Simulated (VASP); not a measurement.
# W12C13 in VASP: notebook

W12C13 is run at these levels: PBE; tasks: single point.

Everything below comes from runs of VASP 6.6.1. Logs are shortened: lines on timing, memory, paths and dates and some standing lists are left out, and cuts for length are marked.

### 1 The cell of the first run

The cell holds a slab with vacuum, 25 atoms: a = 5.693 Å, b = 5.693 Å, c = 18.989 Å, α = 90.00°, β = 90.00°, γ = 120.00°.

### 2 Single point, PBE

Contents of INCAR:

```
PREC = Accurate ; ENCUT = 520
EDIFF = 1E-7 ; ISMEAR = 0
SIGMA = 0.15 ; LREAL = Auto
LASPH = True ; NELM = 100
ALGO = Normal ; ISIF = 2
LWAVE = False ; LCHARG = False
GGA = PE ; NBANDS = 128
```

Contents of KPOINTS:

```
Automatic mesh
0
Gamma
  3 3 1
```

Contents of POSCAR:

```
W12C13
1.0
    5.6929600100      0.0000000000      0.0000000000
   -2.8464800050      4.9302479914      0.0000000000
    0.0000000000      0.0000000000     18.9885500000
W C
12 13
Direct
    0.0000000000      0.0000000000      0.0526633200
   -0.0005044228      0.0005044228      0.2040704285
    0.0001620705     -0.0001620705      0.3620307724
    0.0000000000      0.5000000000      0.0526633200
   -0.0005044228      0.4989911544      0.2040704285
    0.0001620705      0.5003241410      0.3620307724
    0.5000000000      0.0000000000      0.0526633200
    0.5010088456      0.0005044228      0.2040704285
    0.4996758590     -0.0001620705      0.3620307724
    0.5000000000      0.5000000000      0.0526633200
    0.5000000000      0.5000000000      0.2009020531
    0.5000000000      0.5000000000      0.3442330590
    0.3333333350      0.1666666700      0.1262713600
    0.3310481290      0.1620962580      0.2756740551
    0.3566204669      0.2132409338      0.4267432352
    0.3333333350      0.6666666650      0.1262713600
    0.3310481290      0.6689518710      0.2756740551
    0.3566204669      0.6433795331      0.4267432352
    0.8333333333      0.1666666667      0.1262713600
    0.8333333333      0.1666666667      0.2810722925
    0.8333333333      0.1666666667      0.4220359216
    0.8333333300      0.6666666650      0.1262713600
    0.8379037420      0.6689518710      0.2756740551
    0.7867590662      0.6433795331      0.4267432352
    0.5000000000      0.5000000000      0.4523687261
```

Potentials or basis: VASP PAW PBE potentials, release 64 (W_sv, C).

Started as:

```
$ cat potpaw_PBE.64/W_sv/POTCAR potpaw_PBE.64/C/POTCAR > POTCAR
$ mpirun -np 1 vasp_std > vasp.out
```

OUTCAR:

```text
PREC = Accurate
   ENCUT = 520
   EDIFF = 1E-7
   ISMEAR = 0
   LREAL = Auto
   LASPH = True
   NELM = 100
   ISIF = 2
   GGA = PE

 ion  position               nearest neighbor table
   1  0.000  0.000  0.053-  19 2.16  13 2.16  22 2.16   7 2.85   7 2.85   4 2.85   4 2.85  10 2.85
                            10 2.85   2 2.88
   2  0.999  0.001  0.204-  14 2.13  23 2.13  20 2.20  19 2.21  13 2.21  22 2.21   8 2.84   5 2.84
                            11 2.85  11 2.85   8 2.86   5 2.86   1 2.88   3 3.00
   3  0.000  1.000  0.362-  21 2.00  15 2.15  24 2.15  20 2.25  14 2.31  23 2.31   9 2.84   6 2.84
                             9 2.85   6 2.85  12 2.87  12 2.87   2 3.00
   4  0.000  0.500  0.053-  19 2.16  16 2.16  22 2.16  10 2.85  10 2.85   7 2.85   1 2.85   1 2.85
                             7 2.85   5 2.88
   5  0.999  0.499  0.204-  23 2.13  17 2.13  20 2.20  19 2.21  22 2.21  16 2.21   2 2.84   8 2.84
                            11 2.85  11 2.85   2 2.86   8 2.86   4 2.88   6 3.00
   6  0.000  0.500  0.362-  21 2.00  18 2.15  24 2.15  20 2.25  23 2.31  17 2.31   3 2.84   9 2.84
                             3 2.85   9 2.85  12 2.87  12 2.87   5 3.00
   7  0.500  0.000  0.053-  19 2.16  13 2.16  16 2.16   1 2.85   1 2.85   4 2.85  10 2.85  10 2.85
                             4 2.85   8 2.88
   8  0.501  0.001  0.204-  14 2.13  17 2.13  20 2.20  19 2.21  13 2.21  16 2.21   2 2.84   5 2.84
                            11 2.85  11 2.85   2 2.86   5 2.86   7 2.88   9 3.00
   9  0.500  1.000  0.362-  21 2.00  15 2.15  18 2.15  20 2.25  14 2.31  17 2.31   3 2.84   6 2.84
                             3 2.85   6 2.85  12 2.87  12 2.87   8 3.00
  10  0.500  0.500  0.053-  16 2.16  22 2.16  13 2.16  11 2.81   4 2.85   4 2.85   7 2.85   7 2.85
                             1 2.85   1 2.85
  11  0.500  0.500  0.201-  16 2.17  22 2.17  13 2.17  17 2.19  23 2.19  14 2.19  12 2.72  10 2.81
                             5 2.85   5 2.85   8 2.85   2 2.85   2 2.85   8 2.85
  12  0.500  0.500  0.344-  25 2.05  24 2.11  18 2.11  15 2.11  17 2.11  23 2.11  14 2.11  11 2.72
                             6 2.87   6 2.87   9 2.87   3 2.87   3 2.87   9 2.87
  13  0.333  0.167  0.126-  10 2.16   7 2.16   1 2.16  11 2.17   8 2.21   2 2.21
  14  0.331  0.162  0.276-  12 2.11   8 2.13   2 2.13  11 2.19   9 2.31   3 2.31
  15  0.357  0.213  0.427-  25 1.50  12 2.11   3 2.15   9 2.15
  16  0.333  0.667  0.126-  10 2.16   4 2.16   7 2.16  11 2.17   5 2.21   8 2.21
  17  0.331  0.669  0.276-  12 2.11   5 2.13   8 2.13  11 2.19   6 2.31   9 2.31
  18  0.357  0.643  0.427-  25 1.50  12 2.11   6 2.15   9 2.15
  19  0.833  0.167  0.126-   7 2.16   4 2.16   1 2.16   8 2.21   5 2.21   2 2.21
  20  0.833  0.167  0.281-   8 2.20   5 2.20   2 2.20   9 2.25   6 2.25   3 2.25
  21  0.833  0.167  0.422-   9 2.00   6 2.00   3 2.00
  22  0.833  0.667  0.126-  10 2.16   4 2.16   1 2.16  11 2.17   5 2.21   2 2.21
  23  0.838  0.669  0.276-  12 2.11   5 2.13   2 2.13  11 2.19   6 2.31   3 2.31
  24  0.787  0.643  0.427-  25 1.50  12 2.11   6 2.15   3 2.15
  25  0.500  0.500  0.452-  24 1.50  18 1.50  15 1.50  12 2.05

  LATTYP: Found a hexagonal cell.
 ALAT       =     5.6929600100
 C/A-ratio  =     3.3354441216

  Lattice vectors:

 A1 = (   5.6929600100,   0.0000000000,   0.0000000000)
 A2 = (  -2.8464800050,   4.9302479914,   0.0000000000)
 A3 = (   0.0000000000,   0.0000000000,  18.9885500000)

Analysis of symmetry for initial positions (statically):
=====================================================================
 Subroutine PRICEL returns:
 Original cell was already a primitive cell.

 Routine SETGRP: Setting up the symmetry group for a
 hexagonal supercell.

 Subroutine GETGRP returns: Found  6 space group operations
 (whereof  2 operations were pure point group operations)
 out of a pool of 24 trial point group operations.

The static configuration has the point symmetry C_1h.
 The point group associated with its full space group is C_3v.

Analysis of symmetry for dynamics (positions and initial velocities):
=====================================================================
 Subroutine PRICEL returns:
 Original cell was already a primitive cell.

 Routine SETGRP: Setting up the symmetry group for a
 hexagonal supercell.

 Subroutine GETGRP returns: Found  6 space group operations
 (whereof  2 operations were pure point group operations)
 out of a pool of 24 trial point group operations.

The dynamic configuration has the point symmetry C_1h.
 The point group associated with its full space group is C_3v.

 Subroutine INISYM returns: Found  6 space group operations
 (whereof  2 operations are pure point group operations),
 and found     1 'primitive' translations

----------------------------------------------------------------------------------------

                                     Primitive cell

[... 74 lines left out ...]

  Cartesian coordinates                     Fractional coordinates (reciprocal lattice)
     0.058551849  0.033804926  0.000000000     0.333333333  0.000000000  0.000000000
     0.000000000  0.067609851  0.000000000     0.000000000  0.333333333  0.000000000
     0.000000000  0.000000000  0.052663316     0.000000000  0.000000000  1.000000000

  Length of vectors
     0.067609851  0.067609851  0.052663316

  Shift w.r.t. Gamma in fractional coordinates (k-lattice)
     0.000000000  0.000000000  0.000000000

 Subroutine IBZKPT returns following result:
 ===========================================

 Found      3 irreducible k-points:

 Following reciprocal coordinates:
            Coordinates               Weight
  0.000000  0.000000  0.000000      1.000000
  0.333333  0.000000  0.000000      6.000000
  0.333333  0.333333  0.000000      2.000000
   k-points           NKPTS =      3   k-points in BZ     NKDIM =      3   number of bands    NBANDS=    128
   number of dos      NEDOS =    301   number of ions     NIONS =     25
   total plane-waves  NPLWV = 254016
   dimension x,y,z NGX =    42 NGY =   42 NGZ =  144
   dimension x,y,z NGXF=    84 NGYF=   84 NGZF=  288
   ions per type =              12  13
   NGX,Y,Z   is equivalent  to a cutoff of  12.26, 12.26, 12.61 a.u.
   NGXF,Y,Z  is equivalent  to a cutoff of  24.53, 24.53, 25.21 a.u.
 SYSTEM =  unknown system
   PREC   = accura    normal or accurate (medium, high low for compatibility)
   ISTART =      0    job   : 0-new  1-cont  2-samecut
   ICHARG =      2    charge: 1-file 2-atom 10-const
   ISPIN  =      1    spin polarized calculation?
   LNONCOLLINEAR =      F non collinear calculations
   LSORBIT =      F    spin-orbit coupling
   LASPH  =      T    aspherical Exc in radial PAW
   ENCUT  =  520.0 eV  38.22 Ry    6.18 a.u.  10.59 10.59 35.31*2*pi/ulx,y,z
   NELM   =    100;   NELMIN=  2; NELMDL= -5     # of ELM steps
   EDIFF  = 0.1E-06   stopping-criterion for ELM
   LREAL  =      T    real-space projection
   EDIFFG = 0.1E-05   stopping-criterion for IOM
   NSW    =      0    number of steps for IOM
   IBRION =     -1    ionic relax: 0-MD 1-quasi-New 2-CG
   NFREE  =      0    steps in history (QN), initial steepest desc. (CG)
   ISIF   =      2    stress and relaxation
   ISYM   =      2    0-nonsym 1-usesym 2-fastsym
   POTIM  = 0.5000    time-step for ionic-motion
   TEBEG  =    0.0;   TEEND  =   0.0 temperature during run
   PSTRESS=    0.0 pullay stress
   NELECT =     220.0000    total number of electrons
   NUPDOWN=      -1.0000    fix difference up-down
   EMIN   =  10.00;   EMAX   =-10.00  energy-range for DOS
   EFERMI =   0.00;   METHOD = LEGACY
   ISMEAR =     0;   SIGMA  =   0.15  broadening in eV -4-tet -1-fermi 0-gaus
   EFERMI_NEDOS =   21; number of points for ismear=-14 and -15
   IALGO  =     38    algorithm
   IMIX   =      4    mixing-type and parameters
     AMIX     =   0.40;   BMIX     =  1.00
     AMIX_MAG =   1.60;   BMIX_MAG =  1.00
  volume/ion in A,a.u.               =      21.32       143.87
  Fermi-wavevector in a.u.,A,eV,Ry     =   1.218941  2.303465 20.215783  1.485818
  Thomas-Fermi vector in A             =   2.354211
   LORBIT       =      0    0 simple, 1 ext, 2 COOP (PROOUT), +10 PAW based schemes
   GGA     = PE    functional components
   LHFCALC =     F    Hartree Fock is set to
   AEXX    =    0.0000 exact exchange contribution
   IVDW    =     0    specifies the selected vdW correction
   LEPSILON=     F    determine dielectric tensor
   LRPA    =     F    only Hartree local field effects (RPA)
 non-spin polarized calculation
 Gauss-broadening in eV      SIGMA  =   0.15
  energy-cutoff  :      520.00
  volume of cell :      532.97
 maximum number of plane-waves:     14382
 NGX is ok and might be reduce to    42
   NGX = 21   NGY = 21   NGZ = 71

 number of electron     220.0000023 magnetization

 Free energy of the ion-electron system (eV)
  ---------------------------------------------------
  ext. energy  EPLUGINS =         0.00000000
  ---------------------------------------------------
  free energy    TOTEN  =      -262.28141363 eV

  energy without entropy =     -262.15896941  energy(sigma->0) =     -262.22019152

 E-fermi :   2.2851     XC(G=0):  -7.5510

 val. band max:        2.2657497376   @ k =   0.3333   0.0000   0.0000
 cond. band min:       2.4219028552   @ k =   0.0000   0.0000   0.0000
 fundamental gap:      0.1561531176
 Fermi energy:         2.2851412236

 k-point     1 :       0.0000    0.0000    0.0000
  band No.  band energies     occupation
      1     -71.5970      2.00000
      2     -71.5427      2.00000
      3     -71.5294      2.00000
      4     -71.5294      2.00000
      5     -71.4865      2.00000
      6     -71.4670      2.00000
[... 364 lines left out ...]
    121       4.6816      0.00000
    122       4.7183      0.00000
 [bands above 122 left out]

------------------------ aborting loop because EDIFF is reached ----------------------------------------

  FORCE on cell =-STRESS in cart. coord.  units (eV):
  Direction    XX          YY          ZZ          XY          YZ          ZX
  --------------------------------------------------------------------------------------
  -------------------------------------------------------------------------------------
  Total       23.3757142     23.3757142     -0.7318198      0.0000000     -0.0000000      0.0000000
  in kB       70.2711031     70.2711031     -2.1999663      0.0000000     -0.0000000      0.0000000
  external PRESSURE =      46.1140800 kB  Pullay stress =       0.0000000 kB

 VOLUME and BASIS-vectors are now :
 -----------------------------------------------------------------------------
  energy-cutoff  :      520.00
  volume of cell :      532.97
      direct lattice vectors                 reciprocal lattice vectors
     5.692960010  0.000000000  0.000000000     0.175655546  0.101414777  0.000000000
    -2.846480005  4.930247991  0.000000000     0.000000000  0.202829554  0.000000000
     0.000000000  0.000000000 18.988550000     0.000000000  0.000000000  0.052663316

 POSITION                                       TOTAL-FORCE (eV/Angst)
 -----------------------------------------------------------------------------------
      0.00000      0.00000      1.00000        -0.011884      0.006862      0.485596
      5.68865      0.00249      3.87500        -0.002524      0.001457     -0.003407
     -2.84510      4.92945      6.87444         0.020151     -0.011634     -0.008132
     -1.42324      2.46512      1.00000        -0.000000     -0.013723      0.485596
      4.26972      2.46015      3.87500        -0.000000     -0.002914     -0.003407
     -1.42324      2.46672      6.87444         0.000000      0.023268     -0.008132
[... 17 lines left out ...]
      2.64762      3.17202      8.10324         0.044144      0.025487      0.047073
      1.42324      2.46512      8.58983        -0.000000      0.000000      0.106997
 -----------------------------------------------------------------------------------
    total drift:                               -0.000000     -0.000000     -0.011359

  FREE ENERGIE OF THE ION-ELECTRON SYSTEM (eV)
  ---------------------------------------------------
  free  energy   TOTEN  =      -262.2814136330 eV

  energy  without entropy=     -262.1589694131  energy(sigma->0) =     -262.22019152
```

It took 18 min on 1 thread of Intel Xeon 8259CL, shared host; peak memory 0.61 GiB.

Results:

- Free energy: -262.2814 eV
- Largest force: 0.503 eV/Å
- Band gap on the k mesh: zero (bands 110 and 111 overlap by 0.90 eV)

Forces in eV/Å, atoms in the order of the input:
```
W   -0.012  0.007  0.486
W   -0.003  0.001 -0.003
W    0.020 -0.012 -0.008
W    0.000 -0.014  0.486
W    0.000 -0.003 -0.003
W    0.000  0.023 -0.008
W    0.012  0.007  0.486
W    0.003  0.001 -0.003
W   -0.020 -0.012 -0.008
W    0.000  0.000  0.114
W    0.000  0.000 -0.004
W    0.000  0.000 -0.070
C    0.000 -0.229 -0.448
C    0.000 -0.013 -0.003
C    0.000 -0.051  0.047
C   -0.198  0.114 -0.448
C   -0.012  0.007 -0.003
C   -0.044  0.025  0.047
C    0.000  0.000 -0.438
C    0.000  0.000  0.000
C    0.000  0.000  0.080
C    0.198  0.114 -0.448
C    0.012  0.007 -0.003
C    0.044  0.025  0.047
C    0.000  0.000  0.107
```

Caveat: the k points lie up to 0.42 Å⁻¹ apart, too coarse for converged energies and pressures of a metal; there is no dipole correction, which matters where the two faces differ; spin-orbit coupling is left out, which moves the levels of the heavy elements.

### 3 Single point, PBE

Contents of INCAR:

```
ALGO     = Normal         # electronic algorithm
EDIFF    = 1E-6           # SCF threshold, eV
ENCUT    = 520            # plane-wave cutoff, eV
GGA      = PE             # functional
ISIF     = 2              # what is computed and relaxed
ISMEAR   = 0              # smearing method
LASPH    = T              # aspherical terms in the spheres
LCHARG   = T              # write CHGCAR
LELF     = T              # ELF
LREAL    = Auto         
LVHAR    = T            
LWAVE    = F              # write WAVECAR
NBANDS   = 128            # bands
NELM     = 80             # most SCF steps
PREC     = Accurate       # precision mode
SIGMA    = 0.15           # smearing width, eV
```

Contents of KPOINTS:

```
k-points
0
Gamma
  3 3 1
```

Contents of POSCAR:

```
W12C13
1.0
    5.6929600000      0.0000000000      0.0000000000
   -2.8464800000      4.9302480000      0.0000000000
    0.0000000000      0.0000000000     18.9885500000
W C
12 13
Direct
    0.0000000000      0.0000000000      0.0526633155
   -0.0005043299      0.0005044371      0.2040704530
    0.0001620769     -0.0001620608      0.3620307501
    0.0000000000      0.5000000000      0.0526633155
   -0.0005044371      0.4989911258      0.2040704530
    0.0001620608      0.5003241216      0.3620307501
    0.5000000000      0.0000000000      0.0526633155
    0.5010089426      0.0005044371      0.2040704530
    0.4996758623     -0.0001620608      0.3620307501
    0.5000000000      0.5000000000      0.0526633155
    0.5000000000      0.5000000000      0.2009020699
    0.5000000000      0.5000000000      0.3442330773
    0.3333333333      0.1666666667      0.1262713583
    0.3310481542      0.1620963083      0.2756740773
    0.3566204986      0.2132409972      0.4267432216
    0.3333333333      0.6666666667      0.1262713583
    0.3310482313      0.6689519472      0.2756740773
    0.3566204877      0.6433796028      0.4267432216
    0.8333333333      0.1666666667      0.1262713583
    0.8333333333      0.1666666667      0.2810722778
    0.8333333333      0.1666666667      0.4220359111
    0.8333333333      0.6666666667      0.1262713583
    0.8379037160      0.6689519472      0.2756740773
    0.7867591151      0.6433796028      0.4267432216
    0.5000000000      0.5000000000      0.4523687169
```

Potentials or basis: VASP PAW PBE potentials, release 64 (W_sv, C).

Started as:

```
$ cat potpaw_PBE.64/W_sv/POTCAR potpaw_PBE.64/C/POTCAR > POTCAR
$ mpirun -np 1 vasp_std > vasp.out
```

It took 22 min on 1 thread of Intel Xeon 8259CL, shared host; peak memory 0.6 GiB.

The run converged. Its results:

| Quantity | Value |
| --- | --- |
| Free energy | -262.2814 eV |
| Largest force | 0.503 eV/Å |
| Band gap on the k mesh | zero (bands 110 and 111 overlap by 0.90 eV) |

Forces in eV/Å, atoms in the order of the input:
```
W   -0.012  0.007  0.486
W   -0.003  0.001 -0.003
W    0.020 -0.012 -0.008
W    0.000 -0.014  0.486
W    0.000 -0.003 -0.003
W    0.000  0.023 -0.008
W    0.012  0.007  0.486
W    0.003  0.001 -0.003
W   -0.020 -0.012 -0.008
W    0.000  0.000  0.114
W    0.000  0.000 -0.004
W    0.000  0.000 -0.070
C    0.000 -0.229 -0.448
C    0.000 -0.013 -0.003
C    0.000 -0.051  0.047
C   -0.198  0.114 -0.448
C   -0.012  0.007 -0.003
C   -0.044  0.025  0.047
C    0.000  0.000 -0.438
C    0.000  0.000  0.000
C    0.000  0.000  0.080
C    0.198  0.114 -0.448
C    0.012  0.007 -0.003
C    0.044  0.025  0.047
C    0.000  0.000  0.107
```

Levels at points of the mesh, in eV from the Fermi level:
| k point | band 108 | band 109 | band 110 | band 111 | band 112 | band 113 | band 114 | band 115 |
| --- | --- | --- | --- | --- | --- | --- | --- | --- |
| (0.00, 0.00, 0.00) | 0.14 | 0.24 | 0.71 | 0.75 | 0.75 | 1.18 | 1.18 | 1.54 |

Caveat: the k points lie up to 0.42 Å⁻¹ apart, too coarse for converged energies and pressures of a metal; there is no dipole correction, which matters where the two faces differ; spin-orbit coupling is left out, which moves the levels of the heavy elements.

### 4 Single point, PBE

Contents of INCAR:

```
SYSTEM = W12C13
  PREC = Accurate
  ENCUT = 520
  EDIFF = 1E-6
  ISMEAR = 0
  SIGMA = 0.15
  LREAL = Auto
  LASPH = .TRUE.
  NELM = 100
  ALGO = Normal
  ISIF = 2
  LWAVE = .FALSE.
  LCHARG = .TRUE.
  GGA = PE
  LELF = .TRUE.
  LVHAR = .TRUE.
  NBANDS = 128
```

Contents of KPOINTS:

```
regular mesh
0
G
  3 3 1
  0 0 0
```

POSCAR is that of step 3.

Started as:

```
$ cat potpaw_PBE.64/W_sv/POTCAR potpaw_PBE.64/C/POTCAR > POTCAR
$ mpirun -np 1 vasp_std > vasp.out
```

Wall time 23 min (1 thread of Intel Xeon 8259CL, shared host); peak memory 0.6 GiB.

Results (log left out):

| Property | Result |
| --- | --- |
| Free energy | -262.2814 eV |
| Largest force | 0.503 eV/Å |
| Band gap on the k mesh | zero (bands 110 and 111 overlap by 0.90 eV) |

Forces on the atoms (eV/Å):
```
W   -0.012  0.007  0.486
W   -0.003  0.001 -0.003
W    0.020 -0.012 -0.008
W    0.000 -0.014  0.486
W    0.000 -0.003 -0.003
W    0.000  0.023 -0.008
W    0.012  0.007  0.486
W    0.003  0.001 -0.003
W   -0.020 -0.012 -0.008
W    0.000  0.000  0.114
W    0.000  0.000 -0.004
W    0.000  0.000 -0.070
C    0.000 -0.229 -0.448
C    0.000 -0.013 -0.003
C    0.000 -0.051  0.047
C   -0.198  0.114 -0.448
C   -0.012  0.007 -0.003
C   -0.044  0.025  0.047
C    0.000  0.000 -0.438
C    0.000  0.000  0.000
C    0.000  0.000  0.080
C    0.198  0.114 -0.448
C    0.012  0.007 -0.003
C    0.044  0.025  0.047
C    0.000  0.000  0.107
```

Levels at points of the mesh, in eV from the Fermi level:
```
           k point  band 109  band 110  band 111  band 112  band 113  band 114
(0.00, 0.00, 0.00)      0.24      0.71      0.75      0.75      1.18      1.18
```

Caveat: the k points lie up to 0.42 Å⁻¹ apart, too coarse for converged energies and pressures of a metal; there is no dipole correction, which matters where the two faces differ; spin-orbit coupling is left out, which moves the levels of the heavy elements.

The gap in the log of VASP goes by the Fermi energy; the results here count the filled bands.